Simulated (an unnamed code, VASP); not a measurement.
P: VASP beside the unnamed code

File POSCAR:

```
P
1.0
    1.6477431241     -5.4650377251      0.0000000000
    1.6477431241      5.4650377251      0.0000000000
    0.0000000000      0.0000000000      4.5436355900
P
4
Direct
    0.9041431300      0.0958568700      0.5888151700
    0.0958568700      0.9041431300      0.4111848300
    0.5958568700      0.4041431300      0.0888151700
    0.4041431300      0.5958568700      0.9111848300
```

File INCAR.step1:

```
  PREC = Accurate
  ENCUT = 520
  EDIFF = 1E-5
  ISMEAR = -1
  SIGMA = 0.05
  LREAL = False
  LASPH = True
  NELM = 60
  ALGO = Normal
  ISIF = 2
  LWAVE = True
  LCHARG = False
  NBANDS = 18
  GGA = PE
```

File INCAR.step2:

```
  PREC = Accurate
  ENCUT = 520
  EDIFF = 1E-6
  ISMEAR = -1
  SIGMA = 0.05
  LREAL = False
  LASPH = True
  NELM = 60
  ALGO = Normal
  ISIF = 2
  LWAVE = False
  LCHARG = False
  GGA = B3
  LHFCALC = True
  AEXX = 0.2
  AGGAX = 0.72
  AGGAC = 0.81
  ALDAC = 0.19
  PRECFOCK = Normal
  NBANDS = 18
  ISTART = 1
```

KPOINTS

```
regular mesh
0
Gamma
  4 4 3
```

The input input.yaml:

```yaml
crystal:
  lattice:
    - [1.6477431241, -5.4650377251, 0.0]
    - [1.6477431241, 5.4650377251, 0.0]
    - [0.0, 0.0, 4.54363559]
  atoms:
    - { symbol: P, position: [0.90414313, 0.09585687, 0.58881517] }
    - { symbol: P, position: [0.09585687, 0.90414313, 0.41118483] }
    - { symbol: P, position: [0.59585687, 0.40414313, 0.08881517] }
    - { symbol: P, position: [0.40414313, 0.59585687, 0.91118483] }
hamiltonian:
  xc: b3lyp
  pseudopotentials: { kind: paw }
kpoints:
  mp_grid: { grid: [4, 4, 3] }
  band_path:
    path:
      - [[0.0, 0.0, 0.0], [0.2727265073, 0.2727265073, 0.0], [0.0, 0.5, 0.0], [0.0, 0.5, 0.5], [0.2727265073, 0.2727265073, 0.5], [0.0, 0.0, 0.5], [0.0, 0.0, 0.0], [-0.5, 0.5, 0.0], [-0.2727265073, 0.7272734927, 0.0], [-0.2727265073, 0.7272734927, 0.5], [-0.5, 0.5, 0.5], [-0.5, 0.5, 0.0]]
      - [[0.0, 0.0, 0.5], [-0.5, 0.5, 0.5]]
    npoints: 4
scf:
  occupations: { method: fermi_dirac, width: 0.05 }
  n_extra_bands: 10
output:
  forces: true
  stress: true
  eigenvalues: true
  fatbands: false
```

Alike in both runs: functional B3LYP; k mesh 4 × 4 × 3; occupations fermi-dirac, width 0.05 eV; no spin polarisation.

|  | VASP | unnamed code |
| --- | --- | --- |
| version | VASP 6.6.1 | unnamed code |
| potentials or method | VASP PAW PBE potentials, release 64 (P) | unnamed-code PAW |
| plane-wave cutoff (eV) | 520 | 420 |
| valence electrons in the cell | 20 | 20 |
| task | single point | band structure |

```tsv
	VASP	unnamed code	unnamed code less VASP
gap on the k mesh at the Fermi level (eV)	1.26	1.22	-0.041
least direct gap on the mesh (eV)	1.26	1.22	-0.041
pressure (GPa)	3.5	4.0	+0.42
traceless stress, the component that is largest in VASP (GPa)	1.73	1.72	-0.014
rms of the force components (eV/Å)	0.042	0.070	+0.0279
```

VASP's potentials were made for PBE, not for B3LYP. Atom by atom the forces differ by 0.033 eV/Å (rms over components).

The k mesh is coarse, so the values compare programs but aren't converged.

Run times:

|  | VASP | unnamed code |
| --- | --- | --- |
| wall time | not given | 7.7 min |
| run on | 1 core | 2 threads |
| processor | AMD EPYC 7R43 (Zen 3) | Intel Xeon at 2.5 GHz (Skylake/Cascade Lake) |
| launch command | `mpirun -np 1 vasp_std > vasp.out` | `dft run input.yaml --threads 2 --pin off --max-ram 5632MiB --backend cpu --events-out ev --progress --plain --runs-dir out` |

Each run was timed once on a shared host, so it is rough. A time includes anything else that the run computed. The unnamed code was a development build. These times show the scale of the cost.
